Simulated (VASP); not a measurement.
# Y2F3 (P6/mmm) in VASP: single point with PBE

Aim: the single point of Y2F3 with PBE.

All numbers are computed with VASP 6.6.1; they aren't measurements. Logs are shortened: lines on timing, memory, paths and dates and some standing lists are left out, and cuts for length are marked.

## Step 1: The cell of the first run

The structure is hexagonal, space group P6/mmm (No. 191). Conventional cell: a = 3.897 Å, b = 3.897 Å, c = 11.193 Å, α = 90.00°, β = 90.00°, γ = 120.00°. Within 2.6 Å of Y (site symmetry 6mm) lie 2 F at 1.94 to 2.22 Å. F (site symmetry 6mm) has 1 Y at 1.94 Å within 2.6 Å. Within 2.9 Å of F (site symmetry 6/mmm) lie 2 Y at 2.22 Å.

The cell was generated, and may not be a known phase.

## Step 2: Single point, PBE

INCAR

```
SYSTEM = Y2F3
PREC     = Accurate       ! precision mode
ENCUT    = 600            ! plane-wave cutoff, eV
EDIFF    = 1E-6           ! SCF threshold, eV
ISMEAR   = 0              ! smearing method
SIGMA    = 0.2            ! smearing width, eV
LREAL    = .FALSE.        ! projectors in reciprocal space
LASPH    = .TRUE.         ! aspherical terms in the spheres
NELM     = 120            ! most SCF steps
ALGO     = Normal         ! electronic algorithm
ISIF     = 2              ! what is computed and relaxed
LWAVE    = .FALSE.        ! write WAVECAR
LCHARG   = .FALSE.        ! write CHGCAR
GGA      = PE             ! functional
NBANDS   = 30             ! bands
GGA_COMPAT= .FALSE.
```

KPOINTS

```
Automatic mesh
0
G
  5 5 2
  0 0 0
```

POSCAR

```
Y2F3
1.0
    3.8973662981     -0.0000000031      0.0000000000
   -1.9486831464      3.3752182236      0.0000000000
    0.0000000000      0.0000000000     11.1928663185
Y F
2 3
Direct
    0.0000000000      0.0000000000      0.8014109245
    0.0000000000      0.0000000000      0.1985890755
    0.0000000000      0.0000000000      0.6278519660
    0.0000000000      0.0000000000      0.3721480340
    0.0000000000      0.0000000000      0.0000000000
```

Potentials or basis: VASP PAW PBE potentials, release 64 (Y_sv, F).

The run is started by

```sh
cat potpaw_PBE.64/Y_sv/POTCAR potpaw_PBE.64/F/POTCAR > POTCAR
mpirun -np 1 vasp_std > vasp.out
```

OUTCAR:

```text
SYSTEM = Y2F3
   PREC = Accurate
   ENCUT = 600
   EDIFF = 1E-6
   ISMEAR = 0
   LREAL = .FALSE.
   LASPH = .TRUE.
   NELM = 120
   ISIF = 2
   GGA = PE

 ion  position               nearest neighbor table
   1  0.000  0.000  0.801-   3 1.94   5 2.22
   2  0.000  0.000  0.199-   4 1.94   5 2.22
   3  0.000  0.000  0.628-   1 1.94
   4  0.000  0.000  0.372-   2 1.94
   5  0.000  0.000  0.000-   1 2.22   2 2.22

  LATTYP: Found a hexagonal cell.
 ALAT       =     3.8973662981
 C/A-ratio  =     2.8719051437

  Lattice vectors:

 A1 = (   3.8973662981,  -0.0000000031,   0.0000000000)
 A2 = (  -1.9486831464,   3.3752182236,   0.0000000000)
 A3 = (   0.0000000000,   0.0000000000,  11.1928663185)

Analysis of symmetry for initial positions (statically):
=====================================================================
 Subroutine PRICEL returns:
 Original cell was already a primitive cell.

 Routine SETGRP: Setting up the symmetry group for a
 hexagonal supercell.

 Subroutine GETGRP returns: Found 24 space group operations
 (whereof 24 operations were pure point group operations)
 out of a pool of 24 trial point group operations.

The static configuration has the point symmetry D_6h.

Analysis of symmetry for dynamics (positions and initial velocities):
=====================================================================
 Subroutine PRICEL returns:
 Original cell was already a primitive cell.

 Routine SETGRP: Setting up the symmetry group for a
 hexagonal supercell.

 Subroutine GETGRP returns: Found 24 space group operations
 (whereof 24 operations were pure point group operations)
 out of a pool of 24 trial point group operations.

The dynamic configuration has the point symmetry D_6h.

 Subroutine INISYM returns: Found 24 space group operations
 (whereof 24 operations are pure point group operations),
 and found     1 'primitive' translations

----------------------------------------------------------------------------------------

                                     Primitive cell

  volume of cell :     147.2361

[... 74 lines left out ...]
   LNONCOLLINEAR =      F non collinear calculations
   LSORBIT =      F    spin-orbit coupling
   LASPH  =      T    aspherical Exc in radial PAW
   ENCUT  =  600.0 eV  44.10 Ry    6.64 a.u.   7.78  7.78 22.35*2*pi/ulx,y,z
   NELM   =    120;   NELMIN=  2; NELMDL= -5     # of ELM steps
   EDIFF  = 0.1E-05   stopping-criterion for ELM
   LREAL  =      F    real-space projection
   EDIFFG = 0.1E-04   stopping-criterion for IOM
   NSW    =      0    number of steps for IOM
   IBRION =     -1    ionic relax: 0-MD 1-quasi-New 2-CG
   NFREE  =      0    steps in history (QN), initial steepest desc. (CG)
   ISIF   =      2    stress and relaxation
   ISYM   =      2    0-nonsym 1-usesym 2-fastsym
   POTIM  = 0.5000    time-step for ionic-motion
   TEBEG  =    0.0;   TEEND  =   0.0 temperature during run
   PSTRESS=    0.0 pullay stress
   NELECT =      43.0000    total number of electrons
   NUPDOWN=      -1.0000    fix difference up-down
   EMIN   =  10.00;   EMAX   =-10.00  energy-range for DOS
   EFERMI =   0.00;   METHOD = LEGACY
   ISMEAR =     0;   SIGMA  =   0.20  broadening in eV -4-tet -1-fermi 0-gaus
   EFERMI_NEDOS =   21; number of points for ismear=-14 and -15
   IALGO  =     38    algorithm
   IMIX   =      4    mixing-type and parameters
     AMIX     =   0.40;   BMIX     =  1.00
     AMIX_MAG =   1.60;   BMIX_MAG =  1.00
  volume/ion in A,a.u.               =      29.45       198.72
  Fermi-wavevector in a.u.,A,eV,Ry     =   1.086158  2.052540 16.051315  1.179738
  Thomas-Fermi vector in A             =   2.222288
   LORBIT       =      0    0 simple, 1 ext, 2 COOP (PROOUT), +10 PAW based schemes
   GGA     = PE    functional components
   LHFCALC =     F    Hartree Fock is set to
   AEXX    =    0.0000 exact exchange contribution
   IVDW    =     0    specifies the selected vdW correction
   LEPSILON=     F    determine dielectric tensor
   LRPA    =     F    only Hartree local field effects (RPA)
 non-spin polarized calculation
 Gauss-broadening in eV      SIGMA  =   0.20
  energy-cutoff  :      600.00
  volume of cell :      147.24
 maximum number of plane-waves:      4935
 NGX is ok and might be reduce to    32

 number of electron      42.9999979 magnetization

 Free energy of the ion-electron system (eV)
  ---------------------------------------------------
  ext. energy  EPLUGINS =         0.00000000
  ---------------------------------------------------
  free energy    TOTEN  =       -30.80933634 eV

  energy without entropy =      -30.78103129  energy(sigma->0) =      -30.79518382

 E-fermi :  -0.5365     XC(G=0):  -7.2478

 val. band max:       -0.6932908444   @ k =   0.2000   0.2000   0.0000
 cond. band min:      -0.3223735453   @ k =   0.4000   0.2000   0.0000
 fundamental gap:      0.3709172991
 Fermi energy:        -0.5365475845

 k-point     1 :       0.0000    0.0000    0.0000
  band No.  band energies     occupation
      1     -43.4753      2.00000
      2     -43.4723      2.00000
      3     -25.7219      2.00000
      4     -24.9578      2.00000
      5     -24.1531      2.00000
      6     -23.4209      2.00000
[... 319 lines left out ...]
     29       4.2961      0.00000
     30       4.4251      0.00000

------------------------ aborting loop because EDIFF is reached ----------------------------------------

  FORCE on cell =-STRESS in cart. coord.  units (eV):
  Direction    XX          YY          ZZ          XY          YZ          ZX
  --------------------------------------------------------------------------------------
  -------------------------------------------------------------------------------------
  Total        0.1941815      0.1941815      0.7236808     -0.0000000      0.0000000      0.0000000
  in kB        2.1130225      2.1130225      7.8748675     -0.0000000      0.0000000      0.0000000
  external PRESSURE =       4.0336375 kB  Pullay stress =       0.0000000 kB

 VOLUME and BASIS-vectors are now :
 -----------------------------------------------------------------------------
  energy-cutoff  :      600.00
  volume of cell :      147.24
      direct lattice vectors                 reciprocal lattice vectors
     3.897366298 -0.000000003  0.000000000     0.256583529  0.148138570  0.000000000
    -1.948683146  3.375218224  0.000000000     0.000000000  0.296277139  0.000000000
     0.000000000  0.000000000 11.192866319     0.000000000  0.000000000  0.089342620

 POSITION                                       TOTAL-FORCE (eV/Angst)
 -----------------------------------------------------------------------------------
      0.00000      0.00000      8.97009         0.000000     -0.000000      0.063597
      0.00000      0.00000      2.22278         0.000000     -0.000000     -0.063597
      0.00000      0.00000      7.02746         0.000000     -0.000000     -0.035524
      0.00000      0.00000      4.16540        -0.000000      0.000000      0.035524
      0.00000      0.00000      0.00000        -0.000000     -0.000000      0.000000
 -----------------------------------------------------------------------------------
    total drift:                                0.000000      0.000000      0.000000

  FREE ENERGIE OF THE ION-ELECTRON SYSTEM (eV)
  ---------------------------------------------------
  free  energy   TOTEN  =       -30.8093363411 eV

  energy  without entropy=      -30.7810312898  energy(sigma->0) =      -30.79518382
```

OSZICAR:

```text
N       E                     dE             d eps       ncg     rms          rms(c)
DAV:   1     0.317325911614E+03    0.31733E+03   -0.22010E+04   608   0.142E+03
DAV:   2    -0.839510249397E+01   -0.32572E+03   -0.31785E+03   768   0.347E+02
DAV:   3    -0.339414838851E+02   -0.25546E+02   -0.25321E+02   818   0.857E+01
DAV:   4    -0.358075037696E+02   -0.18660E+01   -0.18391E+01  1008   0.157E+01
DAV:   5    -0.358235634744E+02   -0.16060E-01   -0.16057E-01   714   0.168E+00    0.424E+01
DAV:   6    -0.310739814707E+02    0.47496E+01   -0.18893E+01   672   0.243E+01    0.335E+01
DAV:   7    -0.308404995526E+02    0.23348E+00   -0.21990E+00   762   0.815E+00    0.131E+01
DAV:   8    -0.308043087243E+02    0.36191E-01   -0.31172E-01   902   0.294E+00    0.133E+00
DAV:   9    -0.308063571016E+02   -0.20484E-02   -0.40531E-02   744   0.129E+00    0.461E-01
DAV:  10    -0.308083547393E+02   -0.19976E-02   -0.63609E-03   790   0.489E-01    0.230E-01
DAV:  11    -0.308100251825E+02   -0.16704E-02   -0.41984E-03   724   0.345E-01    0.666E-02
DAV:  12    -0.308095762923E+02    0.44889E-03   -0.10458E-03   860   0.174E-01    0.510E-02
DAV:  13    -0.308093754680E+02    0.20082E-03   -0.25635E-04   760   0.103E-01    0.337E-02
DAV:  14    -0.308093365535E+02    0.38914E-04   -0.11538E-04   776   0.516E-02    0.707E-03
DAV:  15    -0.308093363411E+02    0.21247E-06   -0.75153E-06   734   0.167E-02
   1 F= -.30809336E+02 E0= -.30795184E+02  d E =-.283051E-01
```

Wall time 84 s (1 thread of Intel Xeon (Emerald Rapids), shared host); peak memory 0.31 GiB.

What came out:

- Free energy: -30.8093 eV
- Pressure: 0.4 GPa
- Largest force: 0.064 eV/Å
- Band gap on the k mesh: zero (an odd number of electrons rules out a gap without spin polarisation)

Forces in eV/Å, atoms in the order of the input:
```
Y    0.000  0.000  0.064
Y    0.000  0.000 -0.064
F    0.000  0.000 -0.036
F    0.000  0.000  0.036
F    0.000  0.000  0.000
```

Stress tensor (GPa, compression positive):
```
0.21 0.00 0.00
0.00 0.21 0.00
0.00 0.00 0.79
```

Caveat: the k points lie up to 0.37 Å⁻¹ apart, too coarse for converged energies and pressures of a metal; an odd number of electrons without spin polarisation forces a metal; a magnetic or distorted state may lie lower.

The gap in the log of VASP goes by the Fermi energy; the results here count the filled bands.